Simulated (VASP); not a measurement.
Wanted: the native input for a VASP 6.6.1 run.

```yaml
Task: single point
Functional: PBEsol
Potentials_or_basis: VASP PAW PBE potentials, release 64 (Nb_sv, As)
Cutoff: 520 eV
k_mesh: 11 × 11 × 11
Occupations: fermi-dirac, width 0.05 eV
Spin: no spin polarisation
Hubbard_terms: Nb d U = 4.0 eV
Dipole_correction: no
Further_INCAR_settings: ALGO = Normal; EDIFF = 1e-07; NBANDS = 26
```

The structure of NbAs lies in POSCAR:

```
NbAs
1.0
   -1.7258500000      1.7258500000      5.8400000000
    1.7258500000     -1.7258500000      5.8400000000
    1.7258500000      1.7258500000     -5.8400000000
Nb As
2 2
Direct
    0.5000000000      0.0000000000      0.5000000000
    0.7500000000      0.7500000000      0.0000000000
    0.9160000000      0.4160000000      0.5000000000
    0.1660000000      0.1660000000      0.0000000000
```

One way to write it, as run:

INCAR

```
SYSTEM = NbAs
PREC = Accurate
ENCUT = 520
EDIFF = 1E-7
ISMEAR = -1
SIGMA = 0.05
LREAL = .False.
LASPH = .True.
NELM = 150
ALGO = Normal
ISIF = 2
LWAVE = .False.
LCHARG = .False.
LMAXMIX = 4
LDAU = .True.
LDAUTYPE = 2
LDAUL = 2 -1
LDAUU = 4 0
LDAUJ = 0 0
LDAUPRINT = 1
GGA = PS
NBANDS = 26
```

KPOINTS

```
regular mesh
0
Gamma
  11 11 11
  0 0 0
```

Potentials or basis: VASP PAW PBE potentials, release 64 (Nb_sv, As).

The run is started by

```console
$ cat potpaw_PBE.64/Nb_sv/POTCAR potpaw_PBE.64/As/POTCAR > POTCAR
$ mpirun -np 1 vasp_std > vasp.out
```

Results of the run:

```
Pressure               : 3.0 GPa
Largest force          : 0.301 eV/Å
Band gap on the k mesh : zero (bands 18 and 19 overlap by 0.03 eV)
```

Caveat: the PAW data sets were made with another functional, which shifts forces and pressure a little; U without spin polarisation on a metal has little footing; the U is typed as a test and isn't derived for this compound.

It took 7.8 min on 1 thread of Intel(R) Xeon(R) Platinum 8488C (Sapphire Rapids), with other jobs on the host, peak memory 0.45 GiB.
